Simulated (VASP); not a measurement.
# Se (P3_121) in VASP: single point with PBE

Aim: the single point of Se with PBE.

All numbers are computed with VASP 6.6.1; they aren't measurements. Logs are shortened: lines on timing, memory, paths and dates and some standing lists are left out, and cuts for length are marked.

### Step 1. The cell of the first run

The structure is trigonal, space group P3_121 (No. 152). The conventional cell has a = 4.366 Å, b = 4.366 Å, c = 4.954 Å, α = 90.00°, β = 90.00°, γ = 120.00°. Within 3.1 Å of Se (site symmetry 2) lie 2 Se at 2.37 Å.

### Step 2. Single point, PBE

File INCAR:

```
SYSTEM = Se
PREC = Accurate
ENCUT = 500
EDIFF = 1E-6
ISMEAR = 0
SIGMA = 0.01
LREAL = .False.
LASPH = .True.
NELM = 120
ALGO = Normal
ISIF = 2
LWAVE = .False.
LCHARG = .False.
GGA = PE
NBANDS = 16
GGA_COMPAT = .False.
```

File KPOINTS:

```
Automatic mesh
0
Gamma
  3 3 4
  0 0 0
```

File POSCAR:

```
Se
1.0
    4.3662000000      0.0000000000      0.0000000000
   -2.1831000000      3.7812401180      0.0000000000
    0.0000000000      0.0000000000      4.9536000000
Se
3
Direct
    0.2254000000      0.0000000000      0.3333333333
    0.0000000000      0.2254000000      0.6666666667
    0.7746000000      0.7746000000      0.0000000000
```

Potentials or basis: VASP PAW PBE potentials, release 64 (Se).

Command:

```sh
$ cat potpaw_PBE.64/Se/POTCAR > POTCAR
$ mpirun -np 1 vasp_std > vasp.out
```

OUTCAR:

```text
SYSTEM = Se
   PREC = Accurate
   ENCUT = 500
   EDIFF = 1E-6
   ISMEAR = 0
   LREAL = .False.
   LASPH = .True.
   NELM = 120
   ISIF = 2
   GGA = PE

 ion  position               nearest neighbor table
   1  0.225  0.000  0.333-   3 2.37   2 2.37
   2  0.000  0.225  0.667-   3 2.37   1 2.37
   3  0.775  0.775  0.000-   2 2.37   1 2.37

  LATTYP: Found a hexagonal cell.
 ALAT       =     4.3662000000
 C/A-ratio  =     1.1345334616

  Lattice vectors:

 A1 = (   4.3662000000,   0.0000000000,   0.0000000000)
 A2 = (  -2.1831000000,   3.7812401180,   0.0000000000)
 A3 = (   0.0000000000,   0.0000000000,   4.9536000000)

Analysis of symmetry for initial positions (statically):
=====================================================================
 Subroutine PRICEL returns:
 Original cell was already a primitive cell.

 Routine SETGRP: Setting up the symmetry group for a
 hexagonal supercell.

 Subroutine GETGRP returns: Found  6 space group operations
 (whereof  2 operations were pure point group operations)
 out of a pool of 24 trial point group operations.

The static configuration has the point symmetry C_2 .
 The point group associated with its full space group is D_3 .

Analysis of symmetry for dynamics (positions and initial velocities):
=====================================================================
 Subroutine PRICEL returns:
 Original cell was already a primitive cell.

 Routine SETGRP: Setting up the symmetry group for a
 hexagonal supercell.

 Subroutine GETGRP returns: Found  6 space group operations
 (whereof  2 operations were pure point group operations)
 out of a pool of 24 trial point group operations.

The dynamic configuration has the point symmetry C_2 .
 The point group associated with its full space group is D_3 .

 Subroutine INISYM returns: Found  6 space group operations
 (whereof  2 operations are pure point group operations),
 and found     1 'primitive' translations

----------------------------------------------------------------------------------------

                                     Primitive cell

  volume of cell :      81.7822

  direct lattice vectors                    reciprocal lattice vectors
     4.366200000  0.000000000  0.000000000     0.229032110  0.132231751  0.000000000
    -2.183100000  3.781240118  0.000000000     0.000000000  0.264463501  0.000000000
     0.000000000  0.000000000  4.953600000     0.000000000  0.000000000  0.201873385

[... 70 lines left out ...]
   EDIFF  = 0.1E-05   stopping-criterion for ELM
   LREAL  =      F    real-space projection
   EDIFFG = 0.1E-04   stopping-criterion for IOM
   NSW    =      0    number of steps for IOM
   IBRION =     -1    ionic relax: 0-MD 1-quasi-New 2-CG
   NFREE  =      0    steps in history (QN), initial steepest desc. (CG)
   ISIF   =      2    stress and relaxation
   ISYM   =      2    0-nonsym 1-usesym 2-fastsym
   POTIM  = 0.5000    time-step for ionic-motion
   TEBEG  =    0.0;   TEEND  =   0.0 temperature during run
   PSTRESS=    0.0 pullay stress
   NELECT =      18.0000    total number of electrons
   NUPDOWN=      -1.0000    fix difference up-down
   EMIN   =  10.00;   EMAX   =-10.00  energy-range for DOS
   EFERMI =   0.00;   METHOD = LEGACY
   ISMEAR =     0;   SIGMA  =   0.01  broadening in eV -4-tet -1-fermi 0-gaus
   EFERMI_NEDOS =   21; number of points for ismear=-14 and -15
   IALGO  =     38    algorithm
   IMIX   =      4    mixing-type and parameters
     AMIX     =   0.40;   BMIX     =  1.00
     AMIX_MAG =   1.60;   BMIX_MAG =  1.00
  volume/ion in A,a.u.               =      27.26       183.96
  Fermi-wavevector in a.u.,A,eV,Ry     =   0.988430  1.867862 13.292817  0.976995
  Thomas-Fermi vector in A             =   2.119956
   LORBIT       =      0    0 simple, 1 ext, 2 COOP (PROOUT), +10 PAW based schemes
   GGA     = PE    functional components
   LHFCALC =     F    Hartree Fock is set to
   AEXX    =    0.0000 exact exchange contribution
   IVDW    =     0    specifies the selected vdW correction
   LEPSILON=     F    determine dielectric tensor
   LRPA    =     F    only Hartree local field effects (RPA)
 non-spin polarized calculation
 Gauss-broadening in eV      SIGMA  =   0.01
  energy-cutoff  :      500.00
  volume of cell :       81.78
 maximum number of plane-waves:      2100
 NGX is ok and might be reduce to    32

 number of electron      18.0000004 magnetization

 Free energy of the ion-electron system (eV)
  ---------------------------------------------------
  ext. energy  EPLUGINS =         0.00000000
  ---------------------------------------------------
  free energy    TOTEN  =       -10.45312503 eV

  energy without entropy =      -10.45312503  energy(sigma->0) =      -10.45312503

 E-fermi :   2.5770     XC(G=0):  -8.8403

 val. band max:        2.4632592433   @ k =   0.3333   0.3333   0.5000
 cond. band min:       3.6999807852   @ k =   0.3333   0.3333   0.5000
 fundamental gap:      1.2367215419
 Fermi energy:         2.5770245898

 k-point     1 :       0.0000    0.0000    0.0000
  band No.  band energies     occupation
      1     -13.1740      2.00000
      2      -9.0498      2.00000
      3      -9.0498      2.00000
      4      -1.1572      2.00000
      5      -1.1572      2.00000
      6      -1.0817      2.00000
[... 167 lines left out ...]
      3      -7.9471      2.00000
      4      -3.0652      2.00000
      5      -2.2750      2.00000
      6      -2.2750      2.00000
[... 8 lines left out ...]
     15      11.3058      0.00000
     16      11.3058      0.00000

------------------------ aborting loop because EDIFF is reached ----------------------------------------

  FORCE on cell =-STRESS in cart. coord.  units (eV):
  Direction    XX          YY          ZZ          XY          YZ          ZX
  --------------------------------------------------------------------------------------
  -------------------------------------------------------------------------------------
  Total        1.2085279      1.2085279      2.1288193      0.0000000      0.0000000      0.0000000
  in kB       23.6760061     23.6760061     41.7052347      0.0000000      0.0000000      0.0000000
  external PRESSURE =      29.6857490 kB  Pullay stress =       0.0000000 kB

 VOLUME and BASIS-vectors are now :
 -----------------------------------------------------------------------------
  energy-cutoff  :      500.00
  volume of cell :       81.78
      direct lattice vectors                 reciprocal lattice vectors
     4.366200000  0.000000000  0.000000000     0.229032110  0.132231751  0.000000000
    -2.183100000  3.781240118  0.000000000     0.000000000  0.264463501  0.000000000
     0.000000000  0.000000000  4.953600000     0.000000000  0.000000000  0.201873385

 POSITION                                       TOTAL-FORCE (eV/Angst)
 -----------------------------------------------------------------------------------
      0.98414      0.00000      1.65120         0.436094     -0.000000      0.000000
     -0.49207      0.85229      3.30240        -0.218047      0.377668      0.000000
      1.69103      2.92895      0.00000        -0.218047     -0.377668      0.000000
 -----------------------------------------------------------------------------------
    total drift:                               -0.000000     -0.000000      0.000000

  FREE ENERGIE OF THE ION-ELECTRON SYSTEM (eV)
  ---------------------------------------------------
  free  energy   TOTEN  =       -10.4531250287 eV

  energy  without entropy=      -10.4531250287  energy(sigma->0) =      -10.45312503
```

OSZICAR:

```text
N       E                     dE             d eps       ncg     rms          rms(c)
DAV:   1     0.781001515135E+02    0.78100E+02   -0.72028E+03   320   0.912E+02
DAV:   2    -0.581834289507E+01   -0.83918E+02   -0.80832E+02   440   0.154E+02
DAV:   3    -0.104999008681E+02   -0.46816E+01   -0.46720E+01   368   0.413E+01
DAV:   4    -0.105336477584E+02   -0.33747E-01   -0.33742E-01   424   0.413E+00
DAV:   5    -0.105338868675E+02   -0.23911E-03   -0.23911E-03   376   0.342E-01    0.702E+00
DAV:   6    -0.104740229154E+02    0.59864E-01   -0.36189E-02   392   0.119E+00    0.435E+00
DAV:   7    -0.104536487871E+02    0.20374E-01   -0.74473E-02   360   0.167E+00    0.202E-01
DAV:   8    -0.104529631658E+02    0.68562E-03   -0.89994E-03   328   0.579E-01    0.104E-01
DAV:   9    -0.104530732915E+02   -0.11013E-03   -0.29839E-04   464   0.110E-01    0.353E-02
DAV:  10    -0.104531216498E+02   -0.48358E-04   -0.51513E-05   328   0.483E-02    0.683E-03
DAV:  11    -0.104531251095E+02   -0.34598E-05   -0.83559E-06   472   0.173E-02    0.383E-03
DAV:  12    -0.104531250287E+02    0.80777E-07   -0.17460E-06   256   0.854E-03
   1 F= -.10453125E+02 E0= -.10453125E+02  d E =-.387567E-59
```

stdout:

```text
POSCAR found type information on POSCAR Se
 POSCAR found :  1 types and       3 ions
 scaLAPACK will be used
 LDA part: xc-table for (Slater+PW92), standard interpolation
 POSCAR, INCAR and KPOINTS ok, starting setup
 FFT: planning ... GRIDC
 FFT: planning ... GRID_SOFT
 FFT: planning ... GRID
 WAVECAR not read
 entering main loop
```

Wall time 11 s (1 thread of Intel Xeon 8481C, shared host); peak memory 0.18 GiB.

What came out:

```
Free energy            : -10.4531 eV
Pressure               : 3.0 GPa
Largest force          : 0.436 eV/Å
Band gap on the k mesh : 1.24 eV
```

Forces on the atoms (eV/Å):
```
Se   0.436  0.000  0.000
Se  -0.218  0.378  0.000
Se  -0.218 -0.378  0.000
```

Caveat: the k points lie up to 0.55 Å⁻¹ apart. A k mesh can miss the band edges.
